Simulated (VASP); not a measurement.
# NbIn2Se3 (P4/mmm) in VASP: notebook

The runs below take NbIn2Se3 through single point, with PBE.

All numbers are computed with VASP 6.6.1; they aren't measurements. Logs are shortened: lines on timing, memory, paths and dates and some standing lists are left out, and cuts for length are marked.

## 1. The cell of the first run

Symmetry: P4/mmm, No. 123, tetragonal system. The conventional cell has a = 3.921 Å, b = 3.921 Å, c = 9.360 Å, α = 90.00°, β = 90.00°, γ = 90.00°. Within 3.7 Å of Nb (site symmetry 4/mmm) lie 4 Se at 2.77 Å and 2 In at 3.19 Å. In (site symmetry 4mm) has 4 Se at 2.80 Å and 1 In at 2.97 Å and 1 Nb at 3.19 Å within 3.7 Å. Se (site symmetry 4/mmm) has 4 Nb at 2.77 Å and 2 Se at 2.80 Å within 3.7 Å. Se (site symmetry 4mm) has 6 Se at 2.80 to 3.92 Å and 4 In at 2.80 Å and 4 Nb at 3.94 Å within 4.0 Å.

The cell was generated, and may not be a known phase.

## 2. Single point, PBE

Contents of INCAR:

```
SYSTEM = NbIn2Se3
PREC = Accurate
ENCUT = 500
EDIFF = 1E-6
ISMEAR = 0
SIGMA = 0.15
LREAL = .FALSE.
LASPH = .TRUE.
NELM = 120
ALGO = Normal
ISIF = 2
LWAVE = .FALSE.
LCHARG = .FALSE.
GGA = PE
NBANDS = 38
GGA_COMPAT = .FALSE.
```

Contents of KPOINTS:

```
regular mesh
0
G
  3 3 2
  0 0 0
```

Contents of POSCAR:

```
NbIn2Se3
1.0
    3.9205452395      0.0000000000      0.0000000000
    0.0000000000      3.9205452395      0.0000000000
    0.0000000000      0.0000000000      9.3603756727
Nb In Se
1 2 3
Direct
    0.0000000000      0.0000000000      0.0000000000
    0.0000000000      0.0000000000      0.6588529704
    0.0000000000      0.0000000000      0.3411470296
    0.5000000000      0.5000000000      0.0000000000
    0.5000000000      0.5000000000      0.2987578524
    0.5000000000      0.5000000000      0.7012421476
```

Potentials or basis: VASP PAW PBE potentials, release 64 (Nb_sv, In_d, Se).

Launch:

```sh
cat potpaw_PBE.64/Nb_sv/POTCAR potpaw_PBE.64/In_d/POTCAR potpaw_PBE.64/Se/POTCAR > POTCAR
mpirun -np 1 vasp_std > vasp.out
```

OUTCAR:

```text
SYSTEM = NbIn2Se3
   PREC = Accurate
   ENCUT = 500
   EDIFF = 1E-6
   ISMEAR = 0
   LREAL = .FALSE.
   LASPH = .TRUE.
   NELM = 120
   ISIF = 2
   GGA = PE

 ion  position               nearest neighbor table
   1  0.000  0.000  0.000-   4 2.77   4 2.77   4 2.77   4 2.77   2 3.19   3 3.19
   2  0.000  0.000  0.659-   6 2.80   6 2.80   6 2.80   6 2.80   3 2.97   1 3.19
   3  0.000  0.000  0.341-   5 2.80   5 2.80   5 2.80   5 2.80   2 2.97   1 3.19
   4  0.500  0.500  0.000-   1 2.77   1 2.77   1 2.77   1 2.77
   5  0.500  0.500  0.299-   3 2.80   3 2.80   3 2.80   3 2.80
   6  0.500  0.500  0.701-   2 2.80   2 2.80   2 2.80   2 2.80

  LATTYP: Found a simple tetragonal cell.
 ALAT       =     3.9205452395
 C/A-ratio  =     2.3875188528

  Lattice vectors:

 A1 = (   3.9205452395,   0.0000000000,   0.0000000000)
 A2 = (   0.0000000000,   3.9205452395,   0.0000000000)
 A3 = (   0.0000000000,   0.0000000000,   9.3603756727)

Analysis of symmetry for initial positions (statically):
=====================================================================
 Subroutine PRICEL returns:
 Original cell was already a primitive cell.

 Routine SETGRP: Setting up the symmetry group for a
 simple tetragonal supercell.

 Subroutine GETGRP returns: Found 16 space group operations
 (whereof 16 operations were pure point group operations)
 out of a pool of 16 trial point group operations.

The static configuration has the point symmetry D_4h.

Analysis of symmetry for dynamics (positions and initial velocities):
=====================================================================
 Subroutine PRICEL returns:
 Original cell was already a primitive cell.

 Routine SETGRP: Setting up the symmetry group for a
 simple tetragonal supercell.

 Subroutine GETGRP returns: Found 16 space group operations
 (whereof 16 operations were pure point group operations)
 out of a pool of 16 trial point group operations.

The dynamic configuration has the point symmetry D_4h.

 Subroutine INISYM returns: Found 16 space group operations
 (whereof 16 operations are pure point group operations),
 and found     1 'primitive' translations

----------------------------------------------------------------------------------------

                                     Primitive cell

  volume of cell :     143.8753

  direct lattice vectors                    reciprocal lattice vectors
     3.920545240  0.000000000  0.000000000     0.255066563  0.000000000  0.000000000
     0.000000000  3.920545240  0.000000000     0.000000000  0.255066563  0.000000000
     0.000000000  0.000000000  9.360375673     0.000000000  0.000000000  0.106833319

  length of vectors
     3.920545240  3.920545240  9.360375673     0.255066563  0.255066563  0.106833319

  position of ions in fractional coordinates (direct lattice)
     0.000000000  0.000000000  0.000000000
     0.000000000  0.000000000  0.658852970
     0.000000000  0.000000000  0.341147030
     0.500000000  0.500000000  0.000000000
     0.500000000  0.500000000  0.298757852
     0.500000000  0.500000000  0.701242148

  ion indices of the primitive-cell ions
   primitive index   ion index
                 1           1
                 2           2
                 3           3
                 4           4
                 5           5
                 6           6

----------------------------------------------------------------------------------------

 KPOINTS: regular mesh

Automatic generation of k-mesh.
 Grid dimensions read from file:
 generate k-points for:    3    3    2

 Generating k-lattice:

  Cartesian coordinates                     Fractional coordinates (reciprocal lattice)
     0.085022188  0.000000000  0.000000000     0.333333333  0.000000000  0.000000000
     0.000000000  0.085022188  0.000000000     0.000000000  0.333333333  0.000000000
     0.000000000  0.000000000  0.053416659     0.000000000  0.000000000  0.500000000

  Length of vectors
     0.085022188  0.085022188  0.053416659

  Shift w.r.t. Gamma in fractional coordinates (k-lattice)
     0.000000000  0.000000000  0.000000000

 Subroutine IBZKPT returns following result:
 ===========================================

 Found      6 irreducible k-points:

 Following reciprocal coordinates:
            Coordinates               Weight
  0.000000  0.000000  0.000000      1.000000
  0.333333  0.000000  0.000000      4.000000
  0.333333  0.333333  0.000000      4.000000
  0.000000  0.000000  0.500000      1.000000
  0.333333  0.000000  0.500000      4.000000
  0.333333  0.333333  0.500000      4.000000
   k-points           NKPTS =      6   k-points in BZ     NKDIM =      6   number of bands    NBANDS=     38
   number of dos      NEDOS =    301   number of ions     NIONS =      6
   total plane-waves  NPLWV =  63000
   dimension x,y,z NGX =    30 NGY =   30 NGZ =   70
   dimension x,y,z NGXF=    60 NGYF=   60 NGZF=  140
   ions per type =               1   2   3
   NGX,Y,Z   is equivalent  to a cutoff of  12.72, 12.72, 12.43 a.u.
   NGXF,Y,Z  is equivalent  to a cutoff of  25.44, 25.44, 24.86 a.u.
 SYSTEM =  NbIn2Se3
   PREC   = accura    normal or accurate (medium, high low for compatibility)
   ISTART =      0    job   : 0-new  1-cont  2-samecut
   ICHARG =      2    charge: 1-file 2-atom 10-const
   ISPIN  =      1    spin polarized calculation?
   LNONCOLLINEAR =      F non collinear calculations
   LSORBIT =      F    spin-orbit coupling
   LASPH  =      T    aspherical Exc in radial PAW
   ENCUT  =  500.0 eV  36.75 Ry    6.06 a.u.   7.15  7.15 17.07*2*pi/ulx,y,z
   NELM   =    120;   NELMIN=  2; NELMDL= -5     # of ELM steps
   EDIFF  = 0.1E-05   stopping-criterion for ELM
   LREAL  =      F    real-space projection
   EDIFFG = 0.1E-04   stopping-criterion for IOM
   NSW    =      0    number of steps for IOM
   IBRION =     -1    ionic relax: 0-MD 1-quasi-New 2-CG
   NFREE  =      0    steps in history (QN), initial steepest desc. (CG)
   ISIF   =      2    stress and relaxation
   ISYM   =      2    0-nonsym 1-usesym 2-fastsym
   POTIM  = 0.5000    time-step for ionic-motion
   TEBEG  =    0.0;   TEEND  =   0.0 temperature during run
   PSTRESS=    0.0 pullay stress
   NELECT =      57.0000    total number of electrons
   NUPDOWN=      -1.0000    fix difference up-down
   EMIN   =  10.00;   EMAX   =-10.00  energy-range for DOS
   EFERMI =   0.00;   METHOD = LEGACY
   ISMEAR =     0;   SIGMA  =   0.15  broadening in eV -4-tet -1-fermi 0-gaus
   EFERMI_NEDOS =   21; number of points for ismear=-14 and -15
   IALGO  =     38    algorithm
   IMIX   =      4    mixing-type and parameters
     AMIX     =   0.40;   BMIX     =  1.00
     AMIX_MAG =   1.60;   BMIX_MAG =  1.00
  volume/ion in A,a.u.               =      23.98       161.82
  Fermi-wavevector in a.u.,A,eV,Ry     =   1.202369  2.272148 19.669818  1.445691
  Thomas-Fermi vector in A             =   2.338152
   LORBIT       =      0    0 simple, 1 ext, 2 COOP (PROOUT), +10 PAW based schemes
   GGA     = PE    functional components
   LHFCALC =     F    Hartree Fock is set to
   AEXX    =    0.0000 exact exchange contribution
   IVDW    =     0    specifies the selected vdW correction
   LEPSILON=     F    determine dielectric tensor
   LRPA    =     F    only Hartree local field effects (RPA)
 non-spin polarized calculation
 Gauss-broadening in eV      SIGMA  =   0.15
  energy-cutoff  :      500.00
  volume of cell :      143.88
 maximum number of plane-waves:      3672
 NGX is ok and might be reduce to    30

 number of electron      57.0000004 magnetization

 Free energy of the ion-electron system (eV)
  ---------------------------------------------------
  ext. energy  EPLUGINS =         0.00000000
  ---------------------------------------------------
  free energy    TOTEN  =       -24.99378588 eV

  energy without entropy =      -24.90746163  energy(sigma->0) =      -24.95062376

 E-fermi :   6.2580     XC(G=0): -10.1332

 val. band max:        6.2368751465   @ k =   0.3333   0.0000   0.5000
 cond. band min:       6.3043992915   @ k =   0.3333   0.0000   0.0000
 fundamental gap:      0.0675241450
 Fermi energy:         6.2580225240

 k-point     1 :       0.0000    0.0000    0.0000
  band No.  band energies     occupation
      1     -49.3872      2.00000
      2     -25.4781      2.00000
      3     -25.4781      2.00000
      4     -25.3225      2.00000
      5      -8.6975      2.00000
      6      -8.2831      2.00000
[... 30 lines left out ...]
     37      11.3995      0.00000
     38      11.4049      0.00000

 k-point     2 :       0.3333    0.0000    0.0000
  band No.  band energies     occupation
      1     -49.3859      2.00000
      2     -25.5151      2.00000
      3     -25.4727      2.00000
      4     -25.3198      2.00000
      5      -8.3747      2.00000
      6      -8.1813      2.00000
[... 30 lines left out ...]
     37      10.5702      0.00000
     38      11.1945      0.00000

 k-point     3 :       0.3333    0.3333    0.0000
  band No.  band energies     occupation
      1     -49.3845      2.00000
      2     -25.5083      2.00000
      3     -25.5068      2.00000
      4     -25.3173      2.00000
      5      -8.5763      2.00000
      6      -8.4300      2.00000
[... 30 lines left out ...]
     37      10.6294      0.00000
     38      12.3403      0.00000

 k-point     4 :       0.0000    0.0000    0.5000
  band No.  band energies     occupation
      1     -49.3872      2.00000
      2     -25.4781      2.00000
      3     -25.4781      2.00000
      4     -25.3225      2.00000
      5      -8.6187      2.00000
      6      -8.5033      2.00000
[... 30 lines left out ...]
     37      11.7352      0.00000
     38      12.6178      0.00000

 k-point     5 :       0.3333    0.0000    0.5000
  band No.  band energies     occupation
      1     -49.3859      2.00000
      2     -25.5151      2.00000
      3     -25.4727      2.00000
      4     -25.3198      2.00000
      5      -8.3113      2.00000
      6      -8.2620      2.00000
[... 30 lines left out ...]
     37      10.4525      0.00000
     38      11.3468      0.00000

 k-point     6 :       0.3333    0.3333    0.5000
  band No.  band energies     occupation
      1     -49.3845      2.00000
      2     -25.5083      2.00000
      3     -25.5068      2.00000
      4     -25.3173      2.00000
      5      -8.5256      2.00000
      6      -8.4851      2.00000
[... 30 lines left out ...]
     37      11.0698      0.00000
     38      12.5277      0.00000

------------------------ aborting loop because EDIFF is reached ----------------------------------------

  FORCE on cell =-STRESS in cart. coord.  units (eV):
  Direction    XX          YY          ZZ          XY          YZ          ZX
  --------------------------------------------------------------------------------------
  -------------------------------------------------------------------------------------
  Total       -0.0208948     -0.0208948      0.5724675      0.0000000     -0.0000000     -0.0000000
  in kB       -0.2326819     -0.2326819      6.3749268      0.0000000     -0.0000000     -0.0000000
  external PRESSURE =       1.9698543 kB  Pullay stress =       0.0000000 kB

 VOLUME and BASIS-vectors are now :
 -----------------------------------------------------------------------------
  energy-cutoff  :      500.00
  volume of cell :      143.88
      direct lattice vectors                 reciprocal lattice vectors
     3.920545240  0.000000000  0.000000000     0.255066563  0.000000000  0.000000000
     0.000000000  3.920545240  0.000000000     0.000000000  0.255066563  0.000000000
     0.000000000  0.000000000  9.360375673     0.000000000  0.000000000  0.106833319

 POSITION                                       TOTAL-FORCE (eV/Angst)
 -----------------------------------------------------------------------------------
      0.00000      0.00000      0.00000         0.000000     -0.000000      0.000000
      0.00000      0.00000      6.16711         0.000000     -0.000000      0.039444
      0.00000      0.00000      3.19326         0.000000     -0.000000     -0.039444
      1.96027      1.96027      0.00000         0.000000     -0.000000      0.000000
      1.96027      1.96027      2.79649         0.000000      0.000000      0.044783
      1.96027      1.96027      6.56389         0.000000      0.000000     -0.044783
 -----------------------------------------------------------------------------------
    total drift:                                0.000000      0.000000      0.000000

  FREE ENERGIE OF THE ION-ELECTRON SYSTEM (eV)
  ---------------------------------------------------
  free  energy   TOTEN  =       -24.9937858850 eV

  energy  without entropy=      -24.9074616301  energy(sigma->0) =      -24.95062376
```

It took 87 s on 1 thread of Intel Xeon (Emerald Rapids), shared host; peak memory 0.25 GiB.

What came out:

```yaml
Free_energy: -24.9938 eV
Pressure: 0.2 GPa
Largest_force: 0.045 eV/Å
Band_gap_on_the_k_mesh: zero (an odd number of electrons rules out a gap without spin polarisation)
```

Forces in eV/Å, atoms in the order of the input:
```
Nb   0.000  0.000  0.000
In   0.000  0.000  0.039
In   0.000  0.000 -0.039
Se   0.000  0.000  0.000
Se   0.000  0.000  0.045
Se   0.000  0.000 -0.045
```

Caveat: the k points lie up to 0.53 Å⁻¹ apart, too coarse for converged energies and pressures of a metal; spin-orbit coupling is left out, which moves the levels of the heavy elements; an odd number of electrons without spin polarisation forces a metal; a magnetic or distorted state may lie lower.

## 3. Single point, PBE

This run uses another cell than the first one, of 26.74 Å³/atom.

Contents of INCAR:

```
PREC = Accurate ; ENCUT = 500
EDIFF = 1E-6 ; ISMEAR = 0
SIGMA = 0.15 ; LREAL = False
LASPH = True ; NELM = 120
ALGO = Normal ; ISIF = 2
LWAVE = False ; LCHARG = False
GGA = PE ; NBANDS = 38
GGA_COMPAT = False
```

Contents of KPOINTS:

```
regular mesh
0
Gamma
  3 3 2
```

Contents of POSCAR:

```
NbIn2Se3
1.0
    3.9522795704      0.0000000000      0.0000000000
    0.0000000000      3.9522795704      0.0000000000
    0.0000000000      0.0000000000     10.2707867657
Nb In Se
1 2 3
Direct
    0.5000000000      0.5000000000      0.0000000000
    0.0000000000      0.5000000000      0.5000000000
    0.5000000000      0.0000000000      0.5000000000
    0.0000000000      0.0000000000      0.7090908556
    0.0000000000      0.0000000000      0.2909091444
    0.0000000000      0.0000000000      0.0000000000
```

Potentials or basis: VASP PAW PBE potentials, release 64 (Nb_sv, In_d, Se).

Launch:

```sh
cat potpaw_PBE.64/Nb_sv/POTCAR potpaw_PBE.64/In_d/POTCAR potpaw_PBE.64/Se/POTCAR > POTCAR
mpirun -np 1 vasp_std > vasp.out
```

OUTCAR:

```text
PREC = Accurate
   ENCUT = 500
   EDIFF = 1E-6
   ISMEAR = 0
   LREAL = False
   LASPH = True
   NELM = 120
   ISIF = 2
   GGA = PE

 ion  position               nearest neighbor table
   1  0.500  0.500  0.000-   6 2.79   6 2.79   6 2.79   6 2.79
   2  0.000  0.500  0.500-   3 2.79   3 2.79   3 2.79   3 2.79   4 2.92   5 2.92   5 2.92   4 2.92

   3  0.500  0.000  0.500-   2 2.79   2 2.79   2 2.79   2 2.79   5 2.92   4 2.92   5 2.92   4 2.92

   4  0.000  0.000  0.709-   2 2.92   3 2.92   2 2.92   3 2.92
[... 435 lines left out ...]
  -------------------------------------------------------------------------------------
  Total       -0.3801329     -0.3801329      0.6281459      0.0000000      0.0000000      0.0000000
  in kB       -3.7961817     -3.7961817      6.2729541      0.0000000      0.0000000      0.0000000
  external PRESSURE =      -0.4398031 kB  Pullay stress =       0.0000000 kB

 VOLUME and BASIS-vectors are now :
 -----------------------------------------------------------------------------
  energy-cutoff  :      500.00
  volume of cell :      160.43
      direct lattice vectors                 reciprocal lattice vectors
     3.952279570  0.000000000  0.000000000     0.253018538  0.000000000  0.000000000
     0.000000000  3.952279570  0.000000000     0.000000000  0.253018538  0.000000000
     0.000000000  0.000000000 10.270786766     0.000000000  0.000000000  0.097363525

 POSITION                                       TOTAL-FORCE (eV/Angst)
 -----------------------------------------------------------------------------------
      1.97614      1.97614      0.00000        -0.000000     -0.000000      0.000000
      0.00000      1.97614      5.13539        -0.000000     -0.000000      0.000000
      1.97614      0.00000      5.13539        -0.000000     -0.000000      0.000000
      0.00000      0.00000      7.28292        -0.000000      0.000000     -0.050585
      0.00000      0.00000      2.98787         0.000000      0.000000      0.050585
      0.00000      0.00000      0.00000        -0.000000     -0.000000      0.000000
 -----------------------------------------------------------------------------------
    total drift:                                0.000000      0.000000     -0.000000

  FREE ENERGIE OF THE ION-ELECTRON SYSTEM (eV)
  ---------------------------------------------------
  free  energy   TOTEN  =       -23.2326535950 eV

  energy  without entropy=      -23.1438190264  energy(sigma->0) =      -23.18823631
```

stdout:

```text
POSCAR found type information on POSCAR NbInSe
 POSCAR found :  3 types and       6 ions
 scaLAPACK will be used
 LDA part: xc-table for (Slater+PW92), standard interpolation
 POSCAR, INCAR and KPOINTS ok, starting setup
 FFT: planning ... GRIDC
 FFT: planning ... GRID_SOFT
 FFT: planning ... GRID
 WAVECAR not read
 entering main loop
```

It took 1.8 min on 1 thread of Intel Xeon 8481C, shared host; peak memory 0.26 GiB.

What came out:

| Item | Value |
| --- | --- |
| Free energy | -23.2327 eV |
| Pressure | 0.0 GPa |
| Largest force | 0.051 eV/Å |
| Band gap on the k mesh | zero (an odd number of electrons rules out a gap without spin polarisation) |

Forces in eV/Å, atoms in the order of the input:
```
Nb   0.000  0.000  0.000
In   0.000  0.000  0.000
In   0.000  0.000  0.000
Se   0.000  0.000 -0.051
Se   0.000  0.000  0.051
Se   0.000  0.000  0.000
```

Caveat: the k points lie up to 0.53 Å⁻¹ apart, too coarse for converged energies and pressures of a metal; spin-orbit coupling is left out, which moves the levels of the heavy elements; an odd number of electrons without spin polarisation forces a metal; a magnetic or distorted state may lie lower.

The gap in the log of VASP goes by the Fermi energy; the results here count the filled bands.